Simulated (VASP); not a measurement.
## LiF: single point with PBE

The system is LiF.

```xyz
8
Lattice="0.0000 0.0000 4.0366 -3.3085 3.3085 2.0183 -3.3085 -3.3085 2.0183" Properties=species:S:1:pos:R:3 pbc="T T T"
Li   -2.3400   -0.9685    4.0366
Li   -2.3400    0.9685    2.0183
Li   -4.2770   -0.9685    6.0549
Li   -4.2770    0.9685    4.0366
F    -2.3143   -0.9943    2.0183
F    -4.3028    0.9943    6.0549
F    -2.3143    0.9943    4.0366
F    -4.3028   -0.9943    4.0366
```

```json
{
 "Program": "VASP 6.6.1",
 "Task": "single point",
 "Functional": "PBE",
 "Potentials or basis": "VASP PAW PBE potentials, release 64 (Li_sv, F)",
 "Cutoff": "520 eV",
 "k mesh": "4 × 4 × 4",
 "Occupations": "gaussian, width 0.1 eV",
 "Spin": "no spin polarisation"
}
```

The largest force is 0.003 eV/Å and the band gap on the k mesh is 6.90 eV.

Forces on the atoms (eV/Å):
```
Li  -0.001  0.001  0.000
Li  -0.001 -0.001  0.000
Li   0.001  0.001  0.000
Li   0.001 -0.001  0.000
F   -0.002  0.002  0.000
F    0.002 -0.002  0.000
F   -0.002 -0.002  0.000
F    0.002  0.002  0.000
```

Levels at points of the mesh, in eV from the valence-band top:
```tsv
k point	band 18	band 19	band 20	band 21	band 22	band 23
(0.00, 0.00, 0.00)	-0.26	-0.26	0.00	6.90	12.19	12.19
(0.50, 0.00, 0.00)	-0.41	-0.15	-0.15	9.52	9.52	11.78
(0.00, 0.50, 0.00)	-0.36	-0.35	-0.24	7.91	10.20	12.80
(0.00, 0.50, 0.50)	-0.67	-0.67	-0.37	8.86	11.08	11.08
```

It took 18 s on 1 thread of Intel(R) Xeon(R) 6975P-C (Granite Rapids) (shared host), peak memory 0.2 GiB.

Caveat: the k points lie up to 0.46 Å⁻¹ apart. A k mesh can miss the band edges.
